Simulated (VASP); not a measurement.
Crystal: SnO3.

```xyz
4
Lattice="3.7021 0.0000 0.0000 0.0000 3.7021 0.0000 0.0000 0.0000 3.7021" Properties=species:S:1:pos:R:3 pbc="T T T"
Sn    0.0000    0.0000    0.0000
O     0.0000    0.0000    1.8510
O     0.0000    1.8510    0.0000
O     1.8510    0.0000    0.0000
```

The cell was generated, and may not be a known phase.

* Program: VASP 6.6.1
* Task: relaxation of cell and atoms
* Functional: PBE
* Potentials or basis: VASP PAW PBE potentials, release 64 (Sn_d, O)
* Cutoff: 600 eV
* k mesh: 5 × 5 × 5
* Occupations: gaussian, width 0.2 eV
* Spin: no spin polarisation

At the start: pressure 58.1 GPa; volume 12.68 Å³/atom.

Task: How do energy, volume and symmetry change on relaxing?

Result: Over 4 steps the energy falls by 631.2 meV/atom and the volume is 17.04 Å³/atom (+34.4 %); space group Pm-3m (No. 221, to 0.1 Å) before and after.

Step by step:
```
step  energy change (eV)  largest force (eV/Å)  pressure (GPa)  volume (Å³)
   1              0.0000                0.0000           58.07        50.74
   2             -0.6602                0.0000          -18.76        92.54
   3             -2.5189                0.0000           -1.82        69.00
   4             -2.5249                0.0000           -0.49        68.18
```

Final structure:
```xyz
4
Lattice="4.0852 0.0000 0.0000 0.0000 4.0852 0.0000 0.0000 0.0000 4.0852" Properties=species:S:1:pos:R:3 pbc="T T T"
Sn    0.0000    0.0000    0.0000
O     0.0000    0.0000    2.0426
O     0.0000    2.0426    0.0000
O     2.0426    0.0000    0.0000
```

Caveat: the volume moved by over 15 % at a fixed basis, so the end points are rough.

Cost: the PBE cell relaxation behind this (4 atoms in its input) took 62 s on one MPI rank of Intel Xeon 8481C. Launch command: `mpirun -np 1 vasp_std > vasp.out`. The host was shared, so the time is rough.
